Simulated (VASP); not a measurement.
Here is a VASP 6.6.1 calculation.

File INCAR:

```
SYSTEM = Si3SnO8
PREC     = Accurate       ! precision mode
ENCUT    = 600            ! plane-wave cutoff, eV
EDIFF    = 1E-6           ! SCF threshold, eV
ISMEAR   = -1             ! smearing method
SIGMA    = 0.02           ! smearing width, eV
LREAL    = .FALSE.        ! projectors in reciprocal space
LASPH    = .TRUE.         ! aspherical terms in the spheres
NELM     = 100            ! most SCF steps
ALGO     = Normal         ! electronic algorithm
ISIF     = 3              ! what is computed and relaxed
LWAVE    = .FALSE.        ! write WAVECAR
LCHARG   = .FALSE.        ! write CHGCAR
GGA      = PE             ! functional
IBRION   = 2              ! ionic algorithm
NSW      = 80             ! ionic steps
EDIFFG   = -0.005         ! ionic threshold
```

KPOINTS

```
Automatic mesh
0
G
  6 6 4
  0 0 0
```

POSCAR

```
Si3SnO8
1.0
    3.1762698600     -3.1762698600      0.0000000000
    3.1762698600      3.1762698600      0.0000000000
    0.0000000000      0.0000000000      6.0475950200
Sn Si O
1 3 8
Direct
    0.5000000000      0.5000000000      0.0000000000
    0.0000000000      0.0000000000      0.7500000000
    0.5000000000      0.5000000000      0.5000000000
    0.0000000000      0.0000000000      0.2500000000
    0.1940277000      0.1940277000      0.0000000000
    0.8059723000      0.8059723000      0.0000000000
    0.6940277000      0.3059723000      0.7500000000
    0.3059723000      0.6940277000      0.7500000000
    0.1940277000      0.1940277000      0.5000000000
    0.8059723000      0.8059723000      0.5000000000
    0.6940277000      0.3059723000      0.2500000000
    0.3059723000      0.6940277000      0.2500000000
```

Potentials or basis: VASP PAW PBE potentials, release 64 (Sn_d, Si, O).

Run with:

```console
$ cat potpaw_PBE.64/Sn_d/POTCAR potpaw_PBE.64/Si/POTCAR potpaw_PBE.64/O/POTCAR > POTCAR
$ mpirun -np 1 vasp_std > vasp.out
```

Question: What does it give for the relaxed cell?

Answer: a = 4.375 Å, b = 4.375 Å, c = 5.703 Å, α = 90.00°, β = 90.00°, γ = 88.19°.

Question: Predict the band gap on the k mesh.

Answer: 3.08 eV.

Question: Estimate the space group after relaxing (to 0.1 Å).

Answer: Cmmm (No. 65).

Question: What does it give for the relaxed volume?

Answer: 9.09 Å³/atom.

The path:
| step | energy change (eV) | largest force (eV/Å) | pressure (GPa) | volume (Å³) |
| --- | --- | --- | --- | --- |
| 1 | 0.0000 | 5.1652 | -16.82 | 122.02 |
| 2 | -1.8422 | 7.3716 | 17.88 | 104.04 |
| 3 | -2.9546 | 1.6674 | -1.71 | 110.26 |
| 4 | -2.9567 | 1.8444 | -1.17 | 110.03 |
| 5 | -3.1955 | 0.9968 | 3.76 | 107.46 |
| 6 | -3.2499 | 0.3290 | 1.79 | 108.23 |
| 7 | -3.2657 | 0.1960 | -1.18 | 109.52 |
| 8 | -3.2674 | 0.1485 | -0.48 | 109.22 |
| 9 | -3.2687 | 0.0554 | 0.35 | 108.97 |
| 10 | -3.2688 | 0.0350 | 0.14 | 109.02 |
| 11 | -3.2690 | 0.0144 | -0.01 | 109.10 |
| 12 | -3.2690 | 0.0063 | 0.02 | 109.09 |
| 13 | -3.2690 | 0.0029 | -0.02 | 109.11 |

Caveat: spin-orbit coupling is left out, which moves the levels of the heavy elements.

Cost: the PBE cell relaxation behind this (12 atoms in its input) needed 51 min of wall time on one MPI rank of AMD EPYC 7R13. The host was shared with other jobs.
